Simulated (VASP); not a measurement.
Wanted: the native input for a VASP 6.6.1 run.

```
Task                   : single point
Functional             : PBE
Potentials or basis    : VASP PAW PBE potentials, release 64 (Ti_sv, H)
Cutoff                 : 500 eV
k mesh                 : 5 × 5 × 5
Occupations            : gaussian, width 0.2 eV
Spin                   : no spin polarisation
Dipole correction      : no
Further INCAR settings : ALGO = Normal; EDIFF = 1e-06; NBANDS = 18
```

The structure of TiH5 lies in POSCAR:

```
TiH5
1.0
   -2.2979205110      2.2979205110      1.6288029303
    2.2979205110     -2.2979205110      1.6288029303
    2.2979205110      2.2979205110     -1.6288029303
Ti H
1 5
Direct
    0.0000000000      0.0000000000      0.0000000000
    0.6274996617      0.7940118917      0.4215115535
    0.2059881083      0.6274996617      0.8334877700
    0.7940118917      0.3725003383      0.1665122300
    0.3725003383      0.2059881083      0.5784884465
    0.5000000000      0.5000000000      0.0000000000
```

These files were run (other wordings do the same):

INCAR

```
PREC = Accurate ; ENCUT = 500
EDIFF = 1E-6 ; ISMEAR = 0
SIGMA = 0.2 ; LREAL = False
LASPH = True ; NELM = 120
ALGO = Normal ; ISIF = 2
LWAVE = False ; LCHARG = False
GGA = PE ; NBANDS = 18
GGA_COMPAT = False
```

KPOINTS

```
regular mesh
0
Gamma
  5 5 5
```

Potentials or basis: VASP PAW PBE potentials, release 64 (Ti_sv, H).

Command:

```sh
$ cat potpaw_PBE.64/Ti_sv/POTCAR potpaw_PBE.64/H/POTCAR > POTCAR
$ mpirun -np 1 vasp_std > vasp.out
```

It gave:

| Quantity | Value |
| --- | --- |
| Pressure | -0.2 GPa |
| Largest force | 0.006 eV/Å |
| Band gap on the k mesh | zero (an odd number of electrons rules out a gap without spin polarisation) |

Caveat: the k points lie up to 0.47 Å⁻¹ apart, too coarse for converged energies and pressures of a metal; an odd number of electrons without spin polarisation forces a metal; a magnetic or distorted state may lie lower.

Wall time 18 s on 1 thread of Intel Xeon 8481C (shared host), peak memory 0.16 GiB.
